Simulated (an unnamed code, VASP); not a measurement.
## Li2S: VASP beside the unnamed code

```xyz
3
Lattice="0.0000 2.7846 2.7846 2.7846 0.0000 2.7846 2.7846 2.7846 0.0000" Properties=species:S:1:pos:R:3 pbc="T T T"
Li    1.3923    1.3923    1.3923
Li    4.1769    4.1769    4.1769
S     0.0000    0.0000    0.0000
```

Alike in both runs: functional PBE; dispersion D3(BJ); k mesh 8 × 8 × 8; occupations gaussian, width 0.02 eV; no spin polarisation.

The unnamed code relaxed the structure, and its values are those at the end. VASP's run is a single point on that final structure, the one shown.

```csv
,VASP,unnamed code
version,VASP 6.6.1,unnamed code
potentials or method,"VASP PAW PBE potentials, release 64 (Li_sv, S)","scalar-relativistic, plane waves, PAW"
plane-wave cutoff (eV),750,420
valence electrons in the cell,12,12
```

VASP gave:

| Item | Value |
| --- | --- |
| gap on the k mesh at the Fermi level (eV) | 3.34 |
| least direct gap on the mesh (eV) | 4.63 |
| pressure (GPa) | -0.1 |

**Question.** Estimate the unnamed code's values.

**Answer.** gap on the k mesh at the Fermi level (eV): 3.34; least direct gap on the mesh (eV): 4.63; pressure (GPa): 0.0.

How long it took:

- unnamed code: 4.1 s of wall time on 1 thread of an Arm Neoverse V2, started by `dft run input.yaml --threads 1 --pin off --max-ram 2560MiB --backend cpu --events-out ev --progress --plain --runs-dir out`.

Each time is that of a single run on a shared host, so it is rough. The unnamed code's time covers its whole relaxation, of 5 steps. The unnamed code was a development build.
